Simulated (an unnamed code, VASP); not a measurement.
One calculation of Si3BTe2, two programs

```
Si B Te
1.0
     5.11869    0.00000    0.00000
    -2.55934    4.43291    0.00000
     0.00000    0.00000    5.72786
Si B Te
3 1 2
Cartesian
  2.5593 0.0000 2.8639
  1.2797 2.2165 2.8639
  -1.2797 2.2165 2.8639
  0.0000 0.0000 0.0000
  0.0000 2.9553 0.0000
  2.5593 1.4776 0.0000
```

Change from the starting cell: species swapped into the LuB2Ru3 type (P6/mmm, No. 191).

Alike in both runs: functional PBE; k mesh 12 × 12 × 8; occupations gaussian, width 0.1 eV; no spin polarisation.

The unnamed code relaxed the structure, and its values are those at the end. VASP's run is a single point on that final structure, the one shown.

|  | VASP | unnamed code |
| --- | --- | --- |
| version | VASP 6.6.1 | unnamed code |
| potentials or method | VASP PAW PBE potentials, release 64 (Si, B, Te) | scalar-relativistic, plane waves, PAW |
| plane-wave cutoff (eV) | 520 | 420 |
| valence electrons in the cell | 27 | 47 |

```csv
,VASP,unnamed code,unnamed code less VASP
gap on the k mesh at the Fermi level (eV),none,none,-
pressure (GPa),0.0,0.0,+0.04
```

A gap of «none» marks a metal or a gap that the smearing closes. VASP's potentials hold 27 valence electrons a cell and the unnamed code's 47, so a difference there can come from the potentials and not from the codes.

Neither program's run includes spin-orbit coupling.

Run times:

- unnamed code: 80 s of wall time on 1 thread of an Intel Xeon 6975P-C (Granite Rapids), started by `dft run input.yaml --threads 1 --pin off --max-ram 2560MiB --backend cpu --events-out ev --progress --plain --runs-dir out`.

Each run was timed once on a host shared with other jobs, which can slow it. The unnamed code's time covers its whole relaxation, of 6 steps. The unnamed code was a development build. These times show the scale of the cost.
